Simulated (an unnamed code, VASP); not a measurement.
**Two plane-wave programs on CaCuH2**

```
Ca Cu H
1.0
     3.51006    0.00000    0.00000
     0.00000    3.51006    0.00000
     0.00000    0.00000    5.03031
Ca Cu H
1 1 2
Direct
  0.00000 0.00000 0.00000
  0.50000 0.50000 0.50000
  0.00000 0.50000 0.24329
  0.50000 0.00000 0.75671
```

Change from the starting cell: species swapped into the InAgTe2 type (P-4m2, No. 115).

Alike in both runs: task relaxation of cell and atoms; functional PBE; k mesh 6 × 6 × 4; occupations gaussian, width 0.1 eV; no spin polarisation.

```csv
,VASP,unnamed code
version,VASP 6.6.1,unnamed code
potentials or method,"VASP PAW PBE potentials, release 64 (Ca_sv, Cu, H), cutoff 600 eV","scalar-relativistic, plane waves, PAW"
valence electrons in the cell,23,31
```

The unnamed code gave:

| Quantity | Value |
| --- | --- |
| gap on the k mesh at the Fermi level, each at its own relaxed structure (eV) | none |
| relaxed volume (Å³/atom) | 11.43 |
| relaxed cell length with the largest relative difference (Å) | 3.480 |

Q: Estimate VASP's values.

A: gap on the k mesh at the Fermi level, each at its own relaxed structure (eV): none; relaxed volume (Å³/atom): 11.50; relaxed cell length with the largest relative difference (Å): 3.497.

A gap of «none» marks a metal or a gap that the smearing closes. VASP's potentials hold 23 valence electrons a cell and the unnamed code's 31, so a difference there can come from the potentials and not from the codes.

Noted on VASP's run: the volume moved by over 15 %.

Time and hardware:

|  | VASP | unnamed code |
| --- | --- | --- |
| wall time | not given | 78 s |
| run on | 1 core | 1 thread |
| processor | Intel Xeon 6975P-C (Granite Rapids) | Intel Xeon Platinum 8488C (Sapphire Rapids) |
| launch command | `mpirun -np 1 vasp_std > vasp.out` | `dft run input.yaml --threads 1 --pin off --max-ram 2048MiB --backend cpu --events-out ev --progress --plain --runs-dir out` |

Each time is that of a single run on a shared host, so it is rough. The unnamed code's time covers its whole relaxation, of 14 steps. The unnamed code was a development build.
